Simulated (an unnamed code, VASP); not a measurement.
# Two plane-wave programs on BAs

```xyz
2
Lattice="3.3500 0.0000 0.0000 -1.6750 2.9011 0.0000 0.0000 0.0000 21.6800" Properties=species:S:1:pos:R:3 pbc="T T T"
B     0.0000    1.9341   14.2899
As    0.0000    0.0000   14.2289
```

Alike in both runs: task single point; functional PBEsol; dispersion D3(BJ); k mesh 12 × 12 × 1; occupations gaussian, width 0.04 eV; no spin polarisation.

```csv
,VASP,unnamed code
version,VASP 6.6.1,unnamed code
potentials or method,"VASP PAW PBE potentials, release 64 (B, As), cutoff 420 eV","scalar-relativistic, plane waves, PAW"
valence electrons in the cell,8,18
```

```csv
,VASP,unnamed code,unnamed code less VASP
gap on the k mesh at the Fermi level (eV),0.73,0.75,+0.012
least direct gap on the mesh (eV),0.73,0.75,+0.012
rms of the force components (eV/Å),0.045,0.048,+0.0031
```

VASP's potentials were made for PBE, not for PBEsol, and the unnamed code warns of the same on its side. Atom by atom the forces differ by 0.003 eV/Å (rms over components). VASP's potentials hold 8 valence electrons a cell and the unnamed code's 18, so a difference there can come from the potentials and not from the codes. The unnamed code's warnings: xc potential rough in thin density.

Time and hardware:

- unnamed code: 4 s of wall time on 2 threads of an Arm Neoverse V2, started by `dft run input.yaml --threads 2 --pin off --max-ram 5120MiB --backend cpu --events-out ev --progress --plain --runs-dir out`.

Each time is that of a single run on a shared host, so it is rough. A time includes anything else that the run computed. The unnamed code was a development build.
